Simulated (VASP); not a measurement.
# Ti9S19 in VASP: single point with LDA

Aim: the single point of Ti9S19 with LDA.

All numbers are computed with VASP 6.6.1; they aren't measurements. Logs are shortened: lines on timing, memory, paths and dates and some standing lists are left out, and cuts for length are marked.

## 1. The cell of the first run

The cell holds a slab with vacuum, 28 atoms: a = 10.230 Å, b = 10.230 Å, c = 14.900 Å, α = 90.00°, β = 90.00°, γ = 120.00°.

## 2. Single point, LDA

Input file INCAR:

```
SYSTEM = Ti9S19
PREC = Accurate ; ENCUT = 400
EDIFF = 1E-6 ; ISMEAR = -1
SIGMA = 0.1 ; LREAL = .False.
LASPH = .True. ; NELM = 120
ALGO = Normal ; ISIF = 2
LWAVE = .False. ; LCHARG = .False.
GGA = CA ; NBANDS = 131
GGA_COMPAT = .False. ; NELMDL = -8
```

Input file KPOINTS:

```
Automatic mesh
0
Gamma
  2 2 1
  0 0 0
```

Input file POSCAR:

```
Ti9S19
1.0
   10.2300000000      0.0000000000      0.0000000000
   -5.1150000000      8.8594400000      0.0000000000
    0.0000000000      0.0000000000     14.9000000000
Ti S
9 19
Direct
    0.0157544539      0.0044070506      0.1526110738
    0.0041053731      0.3325421246      0.1523140268
   -0.0120423870      0.6531087744      0.1630840940
    0.3496580066      0.0262358569      0.1660535570
    0.3398891204      0.3549719847      0.1668613423
    0.3372110258      0.6890005463      0.2026860403
    0.6893377089      0.0022337755      0.1339983221
    0.6654952368      0.3336289878      0.1697641611
    0.6726677187      0.6680163758      0.1670722148
    0.2211560620      0.1207864154      0.2540369799
    0.1340228323      0.2396335434      0.0644239597
    0.2180514097      0.4333227608      0.2651790604
    0.1415612516      0.5783608219      0.0865740268
    0.1462061532      0.6900164119      0.2986254362
    0.1307835764      0.8852301048      0.0769659060
    0.5913004254      0.1200726005      0.2478458389
    0.4556065919      0.2360092737      0.0749244295
    0.5654675933      0.4541916871      0.2606728859
    0.4474835285      0.5765234597      0.0852228188
    0.5953345744      0.8104886991      0.2528286577
    0.4377158416      0.8798834915      0.0844776510
    0.8944981176      0.1105113867      0.2397902013
    0.7902242770      0.2384774884      0.0604462416
    0.8931120366      0.4320578953      0.2554258389
    0.7819172193      0.5554979773      0.0726675839
    0.9024889578      0.7918698022      0.2526024832
    0.7975367268      0.8836646560      0.0560718121
    0.3451510109      0.8944093532      0.3018742282
```

Potentials or basis: VASP PAW LDA potentials, release 64 (Ti_sv, S).

Command:

```sh
> cat potpaw_LDA.64/Ti_sv/POTCAR potpaw_LDA.64/S/POTCAR > POTCAR
> mpirun -np 1 vasp_std > vasp.out
```

OUTCAR:

```text
SYSTEM = Ti9S19
   PREC = Accurate
   ENCUT = 400
   EDIFF = 1E-6
   ISMEAR = -1
   LREAL = .False.
   LASPH = .True.
   NELM = 120
   ISIF = 2
   GGA = CA
   NELMDL = -8

 ion  position               nearest neighbor table
   1  0.016  0.004  0.153-  15 2.36  10 2.37  22 2.40  26 2.40  27 2.41  11 2.46
   2  0.004  0.333  0.152-  23 2.34  22 2.36  11 2.38  13 2.39  24 2.42  12 2.53
   3  0.988  0.653  0.163-  25 2.27  13 2.36  24 2.40  26 2.41  15 2.44  14 2.50
   4  0.350  0.026  0.166-  17 2.30  15 2.37  10 2.38  28 2.42  21 2.42  16 2.48
   5  0.340  0.355  0.167-  19 2.31  12 2.31  11 2.38  18 2.44  10 2.45  17 2.49
   6  0.337  0.689  0.203-  20 2.41  14 2.43  21 2.44  12 2.45  13 2.45  28 2.54  19 2.64
   7  0.689  0.002  0.134-  27 2.32  21 2.35  23 2.37  22 2.41  20 2.45  16 2.56
   8  0.665  0.334  0.170-  16 2.25  17 2.34  18 2.38  24 2.39  25 2.44  23 2.54
   9  0.673  0.668  0.167-  19 2.35  18 2.35  20 2.35  26 2.40  25 2.42  27 2.53
  10  0.221  0.121  0.254-   1 2.37   4 2.38   5 2.45
  11  0.134  0.240  0.064-   2 2.38   5 2.38   1 2.46
  12  0.218  0.433  0.265-   5 2.31   6 2.45   2 2.53
  13  0.142  0.578  0.087-   3 2.36   2 2.39   6 2.45
  14  0.146  0.690  0.299-  28 2.06   6 2.43   3 2.50  24 2.69
  15  0.131  0.885  0.077-   1 2.36   4 2.37   3 2.44
  16  0.591  0.120  0.248-   8 2.25   4 2.48  28 2.55   7 2.56
  17  0.456  0.236  0.075-   4 2.30   8 2.34   5 2.49
  18  0.565  0.454  0.261-   9 2.35   8 2.38   5 2.44
  19  0.447  0.577  0.085-   5 2.31   9 2.35   6 2.64
  20  0.595  0.810  0.253-   9 2.35   6 2.41   7 2.45
  21  0.438  0.880  0.084-   7 2.35   4 2.42   6 2.44
  22  0.894  0.111  0.240-   2 2.36   1 2.40   7 2.41
  23  0.790  0.238  0.060-   2 2.34   7 2.37   8 2.54
  24  0.893  0.432  0.255-   8 2.39   3 2.40   2 2.42  14 2.69
  25  0.782  0.555  0.073-   3 2.27   9 2.42   8 2.44
  26  0.902  0.792  0.253-   1 2.40   9 2.40   3 2.41
  27  0.798  0.884  0.056-   7 2.32   1 2.41   9 2.53
  28  0.345  0.894  0.302-  14 2.06   4 2.42   6 2.54  16 2.55

  LATTYP: Found a hexagonal cell.
 ALAT       =    10.2300000000
 C/A-ratio  =     1.4565004888

  Lattice vectors:

 A1 = (  10.2300000000,   0.0000000000,   0.0000000000)
 A2 = (  -5.1150000000,   8.8594400000,   0.0000000000)
 A3 = (   0.0000000000,   0.0000000000,  14.9000000000)

Analysis of symmetry for initial positions (statically):
=====================================================================
 Subroutine PRICEL returns:
 Original cell was already a primitive cell.

 Routine SETGRP: Setting up the symmetry group for a
 hexagonal supercell.

 Subroutine GETGRP returns: Found  1 space group operations
 (whereof  1 operations were pure point group operations)
 out of a pool of 24 trial point group operations.

The static configuration has the point symmetry C_1 .

Analysis of symmetry for dynamics (positions and initial velocities):
=====================================================================
 Subroutine PRICEL returns:
 Original cell was already a primitive cell.

 Routine SETGRP: Setting up the symmetry group for a
 hexagonal supercell.

 Subroutine GETGRP returns: Found  1 space group operations
 (whereof  1 operations were pure point group operations)
 out of a pool of 24 trial point group operations.

The dynamic configuration has the point symmetry C_1 .

 Subroutine INISYM returns: Found  1 space group operations
 (whereof  1 operations are pure point group operations),
 and found     1 'primitive' translations

----------------------------------------------------------------------------------------

                                     Primitive cell

  volume of cell :    1350.4179

  direct lattice vectors                    reciprocal lattice vectors
    10.230000000  0.000000000  0.000000000     0.097751711  0.056436976  0.000000000
    -5.115000000  8.859440000  0.000000000     0.000000000  0.112873951  0.000000000
     0.000000000  0.000000000 14.900000000     0.000000000  0.000000000  0.067114094

  length of vectors
    10.230000000 10.230000103 14.900000000     0.112873953  0.112873951  0.067114094

  position of ions in fractional coordinates (direct lattice)
     0.015754454  0.004407051  0.152611074
     0.004105373  0.332542125  0.152314027
     0.987957613  0.653108774  0.163084094
     0.349658007  0.026235857  0.166053557
     0.339889120  0.354971985  0.166861342
     0.337211026  0.689000546  0.202686040
[... 20 lines left out ...]
     0.797536727  0.883664656  0.056071812
     0.345151011  0.894409353  0.301874228

  ion indices of the primitive-cell ions
   primitive index   ion index
                 1           1
                 2           2
                 3           3
                 4           4
                 5           5
                 6           6
[... 20 lines left out ...]
                27          27
                28          28

----------------------------------------------------------------------------------------

 KPOINTS: Automatic mesh

Automatic generation of k-mesh.
 Grid dimensions read from file:
 generate k-points for:    2    2    1

 Generating k-lattice:

  Cartesian coordinates                     Fractional coordinates (reciprocal lattice)
     0.048875855  0.028218488  0.000000000     0.500000000  0.000000000  0.000000000
     0.000000000  0.056436976  0.000000000     0.000000000  0.500000000  0.000000000
     0.000000000  0.000000000  0.067114094     0.000000000  0.000000000  1.000000000

  Length of vectors
     0.056436976  0.056436976  0.067114094

  Shift w.r.t. Gamma in fractional coordinates (k-lattice)
     0.000000000  0.000000000  0.000000000

 Subroutine IBZKPT returns following result:
 ===========================================

 Found      4 irreducible k-points:

 Following reciprocal coordinates:
            Coordinates               Weight
  0.000000  0.000000  0.000000      1.000000
  0.500000  0.000000  0.000000      1.000000
  0.000000  0.500000  0.000000      1.000000
  0.500000  0.500000  0.000000      1.000000
   k-points           NKPTS =      4   k-points in BZ     NKDIM =      4   number of bands    NBANDS=    131
   number of dos      NEDOS =    301   number of ions     NIONS =     28
   total plane-waves  NPLWV = 480200
   dimension x,y,z NGX =    70 NGY =   70 NGZ =   98
   dimension x,y,z NGXF=   140 NGYF=  140 NGZF=  196
   ions per type =               9  19
   NGX,Y,Z   is equivalent  to a cutoff of  11.38, 11.38, 10.93 a.u.
   NGXF,Y,Z  is equivalent  to a cutoff of  22.75, 22.75, 21.87 a.u.
 SYSTEM =  Ti9S19
   PREC   = accura    normal or accurate (medium, high low for compatibility)
   ISTART =      0    job   : 0-new  1-cont  2-samecut
   ICHARG =      2    charge: 1-file 2-atom 10-const
   ISPIN  =      1    spin polarized calculation?
   LNONCOLLINEAR =      F non collinear calculations
   LSORBIT =      F    spin-orbit coupling
   LASPH  =      T    aspherical Exc in radial PAW
   ENCUT  =  400.0 eV  29.40 Ry    5.42 a.u.  16.68 16.68 24.30*2*pi/ulx,y,z
   NELM   =    120;   NELMIN=  2; NELMDL= -8     # of ELM steps
   EDIFF  = 0.1E-05   stopping-criterion for ELM
   LREAL  =      F    real-space projection
   EDIFFG = 0.1E-04   stopping-criterion for IOM
   NSW    =      0    number of steps for IOM
   IBRION =     -1    ionic relax: 0-MD 1-quasi-New 2-CG
   NFREE  =      0    steps in history (QN), initial steepest desc. (CG)
   ISIF   =      2    stress and relaxation
   ISYM   =      2    0-nonsym 1-usesym 2-fastsym
   POTIM  = 0.5000    time-step for ionic-motion
   TEBEG  =    0.0;   TEEND  =   0.0 temperature during run
   PSTRESS=    0.0 pullay stress
   NELECT =     222.0000    total number of electrons
   NUPDOWN=      -1.0000    fix difference up-down
   EMIN   =  10.00;   EMAX   =-10.00  energy-range for DOS
   EFERMI =   0.00;   METHOD = LEGACY
   ISMEAR =    -1;   SIGMA  =   0.10  broadening in eV -4-tet -1-fermi 0-gaus
   EFERMI_NEDOS =   21; number of points for ismear=-14 and -15
   IALGO  =     38    algorithm
   IMIX   =      4    mixing-type and parameters
     AMIX     =   0.40;   BMIX     =  1.00
     AMIX_MAG =   1.60;   BMIX_MAG =  1.00
  volume/ion in A,a.u.               =      48.23       325.47
  Fermi-wavevector in a.u.,A,eV,Ry     =   0.896815  1.694736 10.942867  0.804278
  Thomas-Fermi vector in A             =   2.019321
   LORBIT       =      0    0 simple, 1 ext, 2 COOP (PROOUT), +10 PAW based schemes
   GGA     = CA    functional components
   LHFCALC =     F    Hartree Fock is set to
   AEXX    =    0.0000 exact exchange contribution
   IVDW    =     0    specifies the selected vdW correction
   LEPSILON=     F    determine dielectric tensor
   LRPA    =     F    only Hartree local field effects (RPA)
 non-spin polarized calculation
  energy-cutoff  :      400.00
  volume of cell :     1350.42
 maximum number of plane-waves:     24673
 NGX is ok and might be reduce to    70
   NGX = 33   NGY = 33   NGZ = 49

 number of electron     221.9999993 magnetization

 Free energy of the ion-electron system (eV)
  ---------------------------------------------------
  ext. energy  EPLUGINS =         0.00000000
  ---------------------------------------------------
  free energy    TOTEN  =      -199.85065883 eV

  energy without entropy =     -199.74700571  energy(sigma->0) =     -199.79883227

 E-fermi :  -1.5067     XC(G=0):  -4.7196

 val. band max:       -1.6555288418   @ k =   0.0000   0.0000   0.0000
 cond. band min:      -1.2095684793   @ k =   0.5000   0.0000   0.0000
 fundamental gap:      0.4459603626
 Fermi energy:        -1.5067350996

 k-point     1 :       0.0000    0.0000    0.0000
  band No.  band energies     occupation
      1     -58.3556      2.00000
      2     -58.2946      2.00000
      3     -58.2694      2.00000
      4     -58.2340      2.00000
      5     -58.2289      2.00000
      6     -58.1953      2.00000
[... 115 lines left out ...]
    122      -0.2297      0.00001
    123      -0.1054      0.00000

 k-point     2 :       0.5000    0.0000    0.0000
  band No.  band energies     occupation
      1     -58.3555      2.00000
      2     -58.2945      2.00000
      3     -58.2693      2.00000
      4     -58.2339      2.00000
      5     -58.2288      2.00000
      6     -58.1952      2.00000
[... 115 lines left out ...]
    122      -0.2778      0.00001
    123      -0.2247      0.00001

 k-point     3 :       0.0000    0.5000    0.0000
  band No.  band energies     occupation
      1     -58.3555      2.00000
      2     -58.2945      2.00000
      3     -58.2693      2.00000
      4     -58.2339      2.00000
      5     -58.2288      2.00000
      6     -58.1952      2.00000
[... 115 lines left out ...]
    122      -0.2688      0.00001
    123      -0.1626      0.00000

 k-point     4 :       0.5000    0.5000    0.0000
  band No.  band energies     occupation
      1     -58.3555      2.00000
      2     -58.2945      2.00000
      3     -58.2693      2.00000
      4     -58.2339      2.00000
      5     -58.2288      2.00000
      6     -58.1952      2.00000
[... 115 lines left out ...]
    122      -0.2091      0.00000
    123      -0.1774      0.00000
 [bands above 123 left out]

------------------------ aborting loop because EDIFF is reached ----------------------------------------

  FORCE on cell =-STRESS in cart. coord.  units (eV):
  Direction    XX          YY          ZZ          XY          YZ          ZX
  --------------------------------------------------------------------------------------
  -------------------------------------------------------------------------------------
  Total       -6.1325391     -4.2191627     -0.9583794      3.1514620     -0.6544284      1.1896241
  in kB       -7.2758332     -5.0057445     -1.1370508      3.7389916     -0.7764341      1.4114067
  external PRESSURE =      -4.4728762 kB  Pullay stress =       0.0000000 kB

 VOLUME and BASIS-vectors are now :
 -----------------------------------------------------------------------------
  energy-cutoff  :      400.00
  volume of cell :     1350.42
      direct lattice vectors                 reciprocal lattice vectors
    10.230000000  0.000000000  0.000000000     0.097751711  0.056436976  0.000000000
    -5.115000000  8.859440000  0.000000000     0.000000000  0.112873951  0.000000000
     0.000000000  0.000000000 14.900000000     0.000000000  0.000000000  0.067114094

 POSITION                                       TOTAL-FORCE (eV/Angst)
 -----------------------------------------------------------------------------------
      0.13863      0.03904      2.27390        -0.011536      0.066377      0.109472
     -1.65896      2.94614      2.26948         0.057056      0.084972     -0.004857
      6.76615      5.78618      2.42995         0.019106      0.095413      0.056458
      3.44280      0.23244      2.47420         0.034481      0.004441     -0.042038
      1.66138      3.14485      2.48623         0.045720      0.019203     -0.009247
     -0.07457      6.10416      3.02002        -0.082467     -0.047078     -0.153714
[... 20 lines left out ...]
      3.63886      7.82877      0.83547        -0.244386      0.079378      0.186875
     -1.04401      7.92397      4.49793         0.336961     -0.212001     -0.163116
 -----------------------------------------------------------------------------------
    total drift:                               -0.000520     -0.000738     -0.000403

  FREE ENERGIE OF THE ION-ELECTRON SYSTEM (eV)
  ---------------------------------------------------
  free  energy   TOTEN  =      -199.8506588313 eV

  energy  without entropy=     -199.7470057064  energy(sigma->0) =     -199.79883227
```

It took 62 min on 1 thread of Intel Xeon 8259CL, shared host; peak memory 0.83 GiB.

What came out:

| Property | Result |
| --- | --- |
| Free energy | -199.8507 eV |
| Largest force | 0.430 eV/Å |
| Band gap on the k mesh | 0.45 eV |

Forces in eV/Å, atoms in the order of the input:
```
Ti  -0.012  0.066  0.109
Ti   0.057  0.085 -0.005
Ti   0.019  0.095  0.056
Ti   0.034  0.004 -0.042
Ti   0.046  0.019 -0.009
Ti  -0.082 -0.047 -0.154
Ti  -0.076  0.084  0.398
Ti   0.071  0.184 -0.253
Ti  -0.099  0.100 -0.066
S    0.154 -0.091  0.031
S   -0.070 -0.142  0.066
S    0.035  0.000 -0.076
S   -0.083 -0.094 -0.108
S   -0.024 -0.111 -0.020
S    0.012  0.115  0.096
S   -0.110  0.098  0.135
S    0.069 -0.023 -0.098
S    0.045 -0.030 -0.062
S    0.063 -0.088 -0.077
S    0.035 -0.155  0.132
S   -0.011  0.033 -0.120
S   -0.042  0.042  0.217
S    0.031 -0.132  0.025
S   -0.040  0.103 -0.047
S   -0.079  0.084 -0.181
S   -0.037 -0.068  0.027
S   -0.244  0.079  0.187
S    0.337 -0.212 -0.163
```

Levels at points of the mesh, in eV from the valence-band top:
```csv
k point,band 107,band 108,band 109,band 110,band 111,band 112,band 113,band 114,band 115,band 116
"(0.00, 0.00, 0.00)",-0.96,-0.90,-0.66,-0.16,0.00,0.45,0.46,0.54,0.63,0.66
"(0.50, 0.00, 0.00)",-0.76,-0.75,-0.66,-0.59,-0.48,0.45,0.74,0.82,0.90,0.99
"(0.00, 0.50, 0.00)",-0.83,-0.70,-0.62,-0.62,-0.46,0.50,0.71,0.76,0.95,0.98
"(0.50, 0.50, 0.00)",-0.85,-0.81,-0.73,-0.53,-0.20,0.46,0.70,0.86,0.88,0.92
```
